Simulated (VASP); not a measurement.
# Sr2CaTeO6 (P2_1/c) in VASP: single point with LDA

Aim: the single point of Sr2CaTeO6 with LDA.

All numbers are computed with VASP 6.6.1; they aren't measurements. Logs are shortened: lines on timing, memory, paths and dates and some standing lists are left out, and cuts for length are marked.

## (1) The cell of the first run

The structure is monoclinic, space group P2_1/c (No. 14). Conventional cell: a = 5.703 Å, b = 5.789 Å, c = 9.888 Å, α = 90.00°, β = 125.04°, γ = 90.00°. Within 3.3 Å of Sr (site symmetry 1) lie 9 O at 2.48 to 3.28 Å. Ca (site symmetry -1) has 6 O at 2.24 to 2.26 Å within 3.0 Å. Within 2.5 Å of Te (site symmetry -1) lie 6 O at 1.92 to 1.93 Å. O (site symmetry 1) has 1 Te at 1.93 Å and 1 Ca at 2.26 Å and 1 Sr at 2.50 Å within 2.6 Å. Within 2.5 Å of O (site symmetry 1) lie 1 Te at 1.92 Å and 1 Ca at 2.24 Å. O (site symmetry 1) has 1 Te at 1.92 Å and 1 Ca at 2.24 Å and 1 Sr at 2.48 Å within 2.5 Å.

## (2) Single point, LDA

Contents of INCAR:

```
SYSTEM = Sr2CaTeO6
ALGO     = Normal         ! electronic algorithm
EDIFF    = 1E-7           ! SCF threshold, eV
ENCUT    = 520            ! plane-wave cutoff, eV
ISIF     = 2              ! what is computed and relaxed
ISMEAR   = 0              ! smearing method
LASPH    = .TRUE.         ! aspherical terms in the spheres
LCHARG   = .FALSE.        ! write CHGCAR
LREAL    = Auto         
LWAVE    = .FALSE.        ! write WAVECAR
NBANDS   = 88             ! bands
NELM     = 100            ! most SCF steps
PREC     = Accurate       ! precision mode
SIGMA    = 0.02           ! smearing width, eV
```

Contents of KPOINTS:

```
k-points
0
G
  6 4 4
  0 0 0
```

Contents of POSCAR:

```
Sr2CaTeO6
1.0
    5.7029964392      0.0000000000     -0.0003390236
    0.0000000000      5.7888305478      0.0000000000
   -5.6760481875      0.0000000000      8.0965868113
Sr Ca Te O
4 2 2 12
Direct
    0.2592114148      0.4598575645      0.7495434832
    0.7407885852      0.9598575645      0.7504565168
    0.7407885852      0.5401424355      0.2504565168
    0.2592114148      0.0401424355      0.2495434832
    0.0000000000      0.5000000000      0.0000000000
    0.0000000000      0.0000000000      0.5000000000
    0.5000000000      0.0000000000      0.0000000000
    0.5000000000      0.5000000000      0.5000000000
    0.3580628713      0.2690274033      0.0464512665
    0.6419371287      0.7690274033      0.4535487335
    0.6419371287      0.7309725967      0.9535487335
    0.3580628713      0.2309725967      0.5464512665
    0.2710845291      0.8071996826      0.0399408292
    0.7289154709      0.3071996826      0.4600591708
    0.7289154709      0.1928003174      0.9600591708
    0.2710845291      0.6928003174      0.5399408292
    0.1893318076      0.0255504985      0.7704294693
    0.8106681924      0.5255504985      0.7295705307
    0.8106681924      0.9744495015      0.2295705307
    0.1893318076      0.4744495015      0.2704294693
```

Potentials or basis: VASP PAW LDA potentials, release 64 (Sr_sv, Ca_sv, Te, O).

Started as:

```bash
cat potpaw_LDA.64/Sr_sv/POTCAR potpaw_LDA.64/Ca_sv/POTCAR potpaw_LDA.64/Te/POTCAR potpaw_LDA.64/O/POTCAR > POTCAR
mpirun -np 1 vasp_std > vasp.out
```

OUTCAR:

```text
SYSTEM = Sr2CaTeO6
   EDIFF = 1E-7
   ENCUT = 520
   ISIF = 2
   ISMEAR = 0
   LASPH = .TRUE.
   LREAL = Auto
   NELM = 100
   PREC = Accurate

 ion  position               nearest neighbor table
   1  0.259  0.460  0.750-  18 2.48  11 2.50  16 2.51  17 2.57  12 2.72  15 2.74  14 2.86   9 2.87
                            18 3.28  17 3.32   6 3.34   7 3.35   8 3.45   5 3.47  13 3.47  10 3.51
   2  0.741  0.960  0.750-  17 2.48  12 2.50  15 2.51  18 2.57  11 2.72  16 2.74  13 2.86  10 2.87
                            17 3.28  18 3.32   5 3.34   8 3.35   7 3.45   6 3.47  14 3.47   9 3.51
   3  0.741  0.540  0.250-  20 2.48   9 2.50  14 2.51  19 2.57  10 2.72  13 2.74  16 2.86  11 2.87
                            20 3.28  19 3.32   6 3.34   7 3.35   8 3.45   5 3.47  15 3.47  12 3.51
   4  0.259  0.040  0.250-  19 2.48  10 2.50  13 2.51  20 2.57   9 2.72  14 2.74  15 2.86  12 2.87
                            19 3.28  20 3.32   5 3.34   8 3.35   7 3.45   6 3.47  16 3.47  11 3.51
   5  0.000  0.500  0.000-  13 2.24  15 2.24  18 2.24  20 2.24   9 2.26  11 2.26   2 3.34   4 3.34
                             3 3.47   1 3.47   1 3.55   3 3.55   2 3.72   4 3.72
   6  0.000  0.000  0.500-  14 2.24  16 2.24  17 2.24  19 2.24  10 2.26  12 2.26   1 3.34   3 3.34
                             2 3.47   4 3.47   4 3.55   2 3.55   1 3.72   3 3.72
   7  0.500  0.000  0.000-  17 1.92  19 1.92  13 1.92  15 1.92   9 1.93  11 1.93   1 3.35   3 3.35
                             2 3.45   4 3.45   4 3.55   2 3.55   1 3.73   3 3.73
   8  0.500  0.500  0.500-  18 1.92  20 1.92  14 1.92  16 1.92  10 1.93  12 1.93   2 3.35   4 3.35
                             3 3.45   1 3.45   1 3.55   3 3.55   2 3.73   4 3.73
   9  0.358  0.269  0.046-   7 1.93   5 2.26   3 2.50   4 2.72   1 2.87   2 3.51
  10  0.642  0.769  0.454-   8 1.93   6 2.26   4 2.50   3 2.72   2 2.87   1 3.51
  11  0.642  0.731  0.954-   7 1.93   5 2.26   1 2.50   2 2.72   3 2.87   4 3.51
  12  0.358  0.231  0.546-   8 1.93   6 2.26   2 2.50   1 2.72   4 2.87   3 3.51
  13  0.271  0.807  0.040-   7 1.92   5 2.24   4 2.51   3 2.74   2 2.86   1 3.47
  14  0.729  0.307  0.460-   8 1.92   6 2.24   3 2.51   4 2.74   1 2.86   2 3.47
  15  0.729  0.193  0.960-   7 1.92   5 2.24   2 2.51   1 2.74   4 2.86   3 3.47
  16  0.271  0.693  0.540-   8 1.92   6 2.24   1 2.51   2 2.74   3 2.86   4 3.47
  17  0.189  0.026  0.770-   7 1.92   6 2.24   2 2.48   1 2.57   2 3.28   1 3.32
  18  0.811  0.526  0.730-   8 1.92   5 2.24   1 2.48   2 2.57   1 3.28   2 3.32
  19  0.811  0.974  0.230-   7 1.92   6 2.24   4 2.48   3 2.57   4 3.28   3 3.32
  20  0.189  0.474  0.270-   8 1.92   5 2.24   3 2.48   4 2.57   3 3.28   4 3.32

  LATTYP: Found a simple monoclinic cell.
 ALAT       =     5.7029964493
 B/A-ratio  =     1.0150507017
 C/A-ratio  =     1.4196559139
 COS(beta)  =    -0.0032690218

  Lattice vectors:

 A1 = (   5.7029964392,   0.0000000000,  -0.0003390236)
 A2 = (   0.0000000000,  -5.7888305478,   0.0000000000)
 A3 = (  -0.0269482517,   0.0000000000,  -8.0962477877)

Analysis of symmetry for initial positions (statically):
=====================================================================
 Subroutine PRICEL returns:
 Original cell was already a primitive cell.

 Routine SETGRP: Setting up the symmetry group for a
 simple monoclinic supercell.

 Subroutine GETGRP returns: Found  4 space group operations
 (whereof  2 operations were pure point group operations)
 out of a pool of  4 trial point group operations.

The static configuration has the point symmetry S_2 .
 The point group associated with its full space group is C_2h.

Analysis of symmetry for dynamics (positions and initial velocities):
=====================================================================
 Subroutine PRICEL returns:
 Original cell was already a primitive cell.

 Routine SETGRP: Setting up the symmetry group for a
 simple monoclinic supercell.

 Subroutine GETGRP returns: Found  4 space group operations
 (whereof  2 operations were pure point group operations)
 out of a pool of  4 trial point group operations.

The dynamic configuration has the point symmetry S_2 .
 The point group associated with its full space group is C_2h.

 Subroutine INISYM returns: Found  4 space group operations
 (whereof  2 operations are pure point group operations),
 and found     1 'primitive' translations

----------------------------------------------------------------------------------------

                                     Primitive cell

  volume of cell :     267.2870

  direct lattice vectors                    reciprocal lattice vectors
     5.702996439  0.000000000 -0.000339024     0.175353726  0.000000000  0.122930344
     0.000000000  5.788830548  0.000000000     0.000000000  0.172746463  0.000000000
    -5.676048188  0.000000000  8.096586811     0.000007342  0.000000000  0.123513982

  length of vectors
     5.702996449  5.788830548  9.887984679     0.214151345  0.172746463  0.123513982

  position of ions in fractional coordinates (direct lattice)
     0.259211415  0.459857564  0.749543483
     0.740788585  0.959857564  0.750456517
     0.740788585  0.540142436  0.250456517
     0.259211415  0.040142436  0.249543483
     0.000000000  0.500000000  0.000000000
     0.000000000  0.000000000  0.500000000
[... 12 lines left out ...]
     0.810668192  0.974449501  0.229570531
     0.189331808  0.474449501  0.270429469

  ion indices of the primitive-cell ions
   primitive index   ion index
                 1           1
                 2           2
                 3           3
                 4           4
                 5           5
                 6           6
[... 12 lines left out ...]
                19          19
                20          20

----------------------------------------------------------------------------------------

 KPOINTS: k-points

Automatic generation of k-mesh.
 Grid dimensions read from file:
 generate k-points for:    6    4    4

 Generating k-lattice:

  Cartesian coordinates                     Fractional coordinates (reciprocal lattice)
     0.029225621  0.000000000  0.020488391     0.166666667  0.000000000  0.000000000
     0.000000000  0.043186616  0.000000000     0.000000000  0.250000000  0.000000000
     0.000001836  0.000000000  0.030878495     0.000000000  0.000000000  0.250000000

  Length of vectors
     0.035691891  0.043186616  0.030878496

  Shift w.r.t. Gamma in fractional coordinates (k-lattice)
     0.000000000  0.000000000  0.000000000

 Subroutine IBZKPT returns following result:
 ===========================================

 Found     42 irreducible k-points:

 Following reciprocal coordinates:
            Coordinates               Weight
  0.000000  0.000000  0.000000      1.000000
  0.166667  0.000000  0.000000      2.000000
  0.333333  0.000000  0.000000      2.000000
  0.500000  0.000000  0.000000      1.000000
  0.000000  0.250000  0.000000      2.000000
  0.166667  0.250000  0.000000      4.000000
[... 16 lines left out ...]
 -0.333333  0.250000  0.250000      4.000000
 -0.166667  0.250000  0.250000      4.000000
 [... further k-points ...]
   k-points           NKPTS =     42   k-points in BZ     NKDIM =     42   number of bands    NBANDS=     88
   number of dos      NEDOS =    301   number of ions     NIONS =     20
   total plane-waves  NPLWV = 161280
   dimension x,y,z NGX =    42 NGY =   48 NGZ =   80
   dimension x,y,z NGXF=    84 NGYF=   96 NGZF=  160
   ions per type =               4   2   2  12
   NGX,Y,Z   is equivalent  to a cutoff of  12.24, 13.78, 13.45 a.u.
   NGXF,Y,Z  is equivalent  to a cutoff of  24.49, 27.57, 26.90 a.u.
 SYSTEM =  Sr2CaTeO6
   PREC   = accura    normal or accurate (medium, high low for compatibility)
   ISTART =      0    job   : 0-new  1-cont  2-samecut
   ICHARG =      2    charge: 1-file 2-atom 10-const
   ISPIN  =      1    spin polarized calculation?
   LNONCOLLINEAR =      F non collinear calculations
   LSORBIT =      F    spin-orbit coupling
   LASPH  =      T    aspherical Exc in radial PAW
   ENCUT  =  520.0 eV  38.22 Ry    6.18 a.u.  10.60 10.76 18.39*2*pi/ulx,y,z
   NELM   =    100;   NELMIN=  2; NELMDL= -5     # of ELM steps
   EDIFF  = 0.1E-06   stopping-criterion for ELM
   LREAL  =      T    real-space projection
   EDIFFG = 0.1E-05   stopping-criterion for IOM
   NSW    =      0    number of steps for IOM
   IBRION =     -1    ionic relax: 0-MD 1-quasi-New 2-CG
   NFREE  =      0    steps in history (QN), initial steepest desc. (CG)
   ISIF   =      2    stress and relaxation
   ISYM   =      2    0-nonsym 1-usesym 2-fastsym
   POTIM  = 0.5000    time-step for ionic-motion
   TEBEG  =    0.0;   TEEND  =   0.0 temperature during run
   PSTRESS=    0.0 pullay stress
   NELECT =     144.0000    total number of electrons
   NUPDOWN=      -1.0000    fix difference up-down
   EMIN   =  10.00;   EMAX   =-10.00  energy-range for DOS
   EFERMI =   0.00;   METHOD = LEGACY
   ISMEAR =     0;   SIGMA  =   0.02  broadening in eV -4-tet -1-fermi 0-gaus
   EFERMI_NEDOS =   21; number of points for ismear=-14 and -15
   IALGO  =     38    algorithm
   IMIX   =      4    mixing-type and parameters
     AMIX     =   0.40;   BMIX     =  1.00
     AMIX_MAG =   1.60;   BMIX_MAG =  1.00
  volume/ion in A,a.u.               =      13.36        90.19
  Fermi-wavevector in a.u.,A,eV,Ry     =   1.332099  2.517301 24.143359  1.774487
  Thomas-Fermi vector in A             =   2.461059
   LORBIT       =      0    0 simple, 1 ext, 2 COOP (PROOUT), +10 PAW based schemes
   GGA     = CA    functional components
   LHFCALC =     F    Hartree Fock is set to
   AEXX    =    0.0000 exact exchange contribution
   IVDW    =     0    specifies the selected vdW correction
   LEPSILON=     F    determine dielectric tensor
   LRPA    =     F    only Hartree local field effects (RPA)
 non-spin polarized calculation
 Gauss-broadening in eV      SIGMA  =   0.02
  energy-cutoff  :      520.00
  volume of cell :      267.29
 maximum number of plane-waves:      7228
   NGX = 21   NGY = 21   NGZ = 37

 number of electron     144.0000006 magnetization

 Free energy of the ion-electron system (eV)
  ---------------------------------------------------
  ext. energy  EPLUGINS =         0.00000000
  ---------------------------------------------------
  free energy    TOTEN  =      -138.80241675 eV

  energy without entropy =     -138.80241675  energy(sigma->0) =     -138.80241675

 E-fermi :   3.1675     XC(G=0): -11.1821

 val. band max:        2.9770144284   @ k =   0.5000   0.0000   0.0000
 cond. band min:       6.7133047333   @ k =   0.0000   0.0000   0.0000
 fundamental gap:      3.7362903049
 Fermi energy:         3.1674533205

 k-point     1 :       0.0000    0.0000    0.0000
  band No.  band energies     occupation
      1     -33.4106      2.00000
      2     -33.4098      2.00000
      3     -28.8051      2.00000
      4     -28.7905      2.00000
      5     -28.7717      2.00000
      6     -28.7594      2.00000
[... 76 lines left out ...]
     83      10.1319      0.00000
     84      10.2148      0.00000

 k-point     2 :       0.1667    0.0000    0.0000
  band No.  band energies     occupation
      1     -33.4104      2.00000
      2     -33.4099      2.00000
      3     -28.8020      2.00000
      4     -28.7894      2.00000
      5     -28.7730      2.00000
      6     -28.7622      2.00000
[... 1908 lines left out ...]
      1     -33.4103      2.00000
      2     -33.4099      2.00000
      3     -28.7985      2.00000
      4     -28.7846      2.00000
      5     -28.7779      2.00000
      6     -28.7653      2.00000
[... 76 lines left out ...]
     83      10.2077      0.00000
     84      10.5760      0.00000

 [... further k-points ...]

 [bands above 84 left out]

------------------------ aborting loop because EDIFF is reached ----------------------------------------

  FORCE on cell =-STRESS in cart. coord.  units (eV):
  Direction    XX          YY          ZZ          XY          YZ          ZX
  --------------------------------------------------------------------------------------
  -------------------------------------------------------------------------------------
  Total        1.3710754      1.3214239      1.3236236      0.0000000      0.0000000     -0.0121483
  in kB        8.2185294      7.9209072      7.9340925      0.0000000      0.0000000     -0.0728195
  external PRESSURE =       8.0245097 kB  Pullay stress =       0.0000000 kB

 VOLUME and BASIS-vectors are now :
 -----------------------------------------------------------------------------
  energy-cutoff  :      520.00
  volume of cell :      267.29
      direct lattice vectors                 reciprocal lattice vectors
     5.702996439  0.000000000 -0.000339024     0.175353726  0.000000000  0.122930344
     0.000000000  5.788830548  0.000000000     0.000000000  0.172746463  0.000000000
    -5.676048188  0.000000000  8.096586811     0.000007342  0.000000000  0.123513982

 POSITION                                       TOTAL-FORCE (eV/Angst)
 -----------------------------------------------------------------------------------
     -2.77616      2.66204      6.06866         0.000262      0.001377      0.002044
     -0.03491      5.55645      6.07589        -0.000262      0.001377     -0.002044
      2.80311      3.12679      2.02759        -0.000262     -0.001377     -0.002044
      0.06186      0.23238      2.02036         0.000262     -0.001377      0.002044
      0.00000      2.89442      0.00000        -0.000000      0.000000      0.000000
     -2.83802      0.00000      4.04829        -0.000000      0.000000      0.000000
[... 12 lines left out ...]
      3.32018      5.64092      1.85846        -0.006885      0.009695     -0.000870
     -0.45521      2.74651      2.18949         0.006885      0.009695      0.000870
 -----------------------------------------------------------------------------------
    total drift:                               -0.000000      0.000000      0.000000

  FREE ENERGIE OF THE ION-ELECTRON SYSTEM (eV)
  ---------------------------------------------------
  free  energy   TOTEN  =      -138.8024167542 eV

  energy  without entropy=     -138.8024167542  energy(sigma->0) =     -138.80241675
```

It took 20 min on 1 thread of AMD EPYC 9R45 (Zen 5), shared host; peak memory 0.71 GiB.

Results:

* Free energy: -138.8024 eV
* Pressure: 0.8 GPa
* Largest force: 0.012 eV/Å
* Band gap on the k mesh: 3.74 eV, indirect (least direct gap 3.82 eV)

Forces on the atoms (eV/Å):
```
Sr   0.000  0.001  0.002
Sr   0.000  0.001 -0.002
Sr   0.000 -0.001 -0.002
Sr   0.000 -0.001  0.002
Ca   0.000  0.000  0.000
Ca   0.000  0.000  0.000
Te   0.000  0.000  0.000
Te   0.000  0.000  0.000
O   -0.004 -0.005 -0.006
O    0.004 -0.005  0.006
O    0.004  0.005  0.006
O   -0.004  0.005 -0.006
O   -0.002 -0.005 -0.008
O    0.002 -0.005  0.008
O    0.002  0.005  0.008
O   -0.002  0.005 -0.008
O    0.007 -0.010  0.001
O   -0.007 -0.010 -0.001
O   -0.007  0.010 -0.001
O    0.007  0.010  0.001
```

Caveat: spin-orbit coupling is left out, which moves the levels of the heavy elements.
